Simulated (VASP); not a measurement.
# Te (Fd-3m) in VASP: a series of runs, part 2 of 2

VASP 6.6.1. The steps go on from the part before.

### Step 3. Single point, PBEsol

This run uses another cell than the first one, of 29.88 Å³/atom.

The input, INCAR:

```
SYSTEM = Te
  ALGO = Normal
  EDIFF = 1E-6
  ENCUT = 500
  GGA = PS
  GGA_COMPAT = .False.
  ISIF = 2
  ISMEAR = -1
  LASPH = .True.
  LCHARG = .False.
  LREAL = .False.
  LWAVE = .False.
  NBANDS = 13
  NELM = 120
  PREC = Accurate
  SIGMA = 0.1
```

The input, KPOINTS:

```
k-points
0
Gamma
  10 10 10
  0 0 0
```

The input, POSCAR:

```
Te
1.0
    0.0000000000      3.1031337316      3.1031337316
    3.1031337316      0.0000000000      3.1031337316
    3.1031337316      3.1031337316      0.0000000000
Te
2
Direct
   -0.1250000000     -0.1250000000     -0.1250000000
    0.1250000000      0.1250000000      0.1250000000
```

Potentials or basis: VASP PAW PBE potentials, release 64 (Te).

Started as:

```
$ cat potpaw_PBE.64/Te/POTCAR > POTCAR
$ mpirun -np 1 vasp_std > vasp.out
```

OUTCAR:

```text
SYSTEM = Te
   EDIFF = 1E-6
   ENCUT = 500
   GGA = PS
   ISIF = 2
   ISMEAR = -1
   LASPH = .True.
   LREAL = .False.
   NELM = 120
   PREC = Accurate

 ion  position               nearest neighbor table
   1  0.875  0.875  0.875-   2 2.69   2 2.69   2 2.69   2 2.69
   2  0.125  0.125  0.125-   1 2.69   1 2.69   1 2.69   1 2.69

  LATTYP: Found a face centered cubic cell.
 ALAT       =     6.2062674632

  Lattice vectors:

 A1 = (   0.0000000000,   3.1031337316,   3.1031337316)
 A2 = (   3.1031337316,   0.0000000000,   3.1031337316)
 A3 = (   3.1031337316,   3.1031337316,   0.0000000000)

Analysis of symmetry for initial positions (statically):
=====================================================================
 Subroutine PRICEL returns:
 Original cell was already a primitive cell.

 Routine SETGRP: Setting up the symmetry group for a
 face centered cubic supercell.

 Subroutine GETGRP returns: Found 48 space group operations
 (whereof 12 operations were pure point group operations)
 out of a pool of 48 trial point group operations.

The static configuration has the point symmetry D_3d.
[... 175 lines left out ...]
      5       3.6251      2.00000
      6       6.6212      2.00000
      7       6.6212      2.00000
      8       6.6212      2.00000
      9      11.0748      0.00000
     10      13.5555      0.00000
     11      13.5555      0.00000
     12      15.0472      0.00000
     13      15.0472      0.00000
[... 354 lines left out ...]
  band No.  band energies     occupation
      1      -6.5678      2.00000
      2      -3.3385      2.00000
      3       1.6323      2.00000
      4       1.8348      2.00000
      5       5.6470      2.00000
      6       6.1695      2.00000
      7       9.9386      0.00000
      8      10.1652      0.00000
      9      12.3731      0.00000
     10      14.7163      0.00000
     11      15.1132      0.00000
     12      16.8522      0.00000
     13      17.1788      0.00000

 [... further k-points ...]

------------------------ aborting loop because EDIFF is reached ----------------------------------------

  FORCE on cell =-STRESS in cart. coord.  units (eV):
  Direction    XX          YY          ZZ          XY          YZ          ZX
  --------------------------------------------------------------------------------------
  -------------------------------------------------------------------------------------
  Total       10.0378411     10.0378411     10.0378411      0.0000000     -0.0000000      0.0000000
  in kB      269.1035510    269.1035510    269.1035510      0.0000000     -0.0000000      0.0000000
  external PRESSURE =     269.1035510 kB  Pullay stress =       0.0000000 kB

 VOLUME and BASIS-vectors are now :
 -----------------------------------------------------------------------------
  energy-cutoff  :      500.00
  volume of cell :       59.76
      direct lattice vectors                 reciprocal lattice vectors
     0.000000000  3.103133732  3.103133732    -0.161127442  0.161127442  0.161127442
     3.103133732  0.000000000  3.103133732     0.161127442 -0.161127442  0.161127442
     3.103133732  3.103133732  0.000000000     0.161127442  0.161127442 -0.161127442

 POSITION                                       TOTAL-FORCE (eV/Angst)
 -----------------------------------------------------------------------------------
      5.43048      5.43048      5.43048        -0.000000      0.000000     -0.000000
      0.77578      0.77578      0.77578         0.000000     -0.000000      0.000000
 -----------------------------------------------------------------------------------
    total drift:                                0.000000      0.000000     -0.000000

  FREE ENERGIE OF THE ION-ELECTRON SYSTEM (eV)
  ---------------------------------------------------
  free  energy   TOTEN  =        -4.3877299604 eV

  energy  without entropy=       -4.3314638380  energy(sigma->0) =       -4.35959690
```

Wall time 25 s (1 thread of Intel Xeon (Emerald Rapids), shared host); peak memory 0.18 GiB.

Results:

```
Free energy            : -4.3877 eV
Pressure               : 26.9 GPa
Band gap on the k mesh : zero (bands 6 and 7 overlap by 2.25 eV)
```

Levels at points of the mesh, in eV from the Fermi level:
| k point | band 4 | band 5 | band 6 | band 7 | band 8 | band 9 |
| --- | --- | --- | --- | --- | --- | --- |
| (0.00, 0.00, 0.00) | -4.32 | -4.32 | -1.33 | -1.33 | -1.33 | 3.13 |
| (0.50, 0.00, 0.00) | -5.33 | -4.32 | 0.01 | 0.01 | 3.50 | 5.28 |
| (0.50, 0.50, 0.00) | -6.44 | -2.39 | -2.39 | 3.71 | 3.71 | 6.05 |

Caveat: the cell stands under pressure; the PAW data sets were made with another functional, which shifts forces and pressure a little; spin-orbit coupling is left out, which moves the levels of the heavy elements.
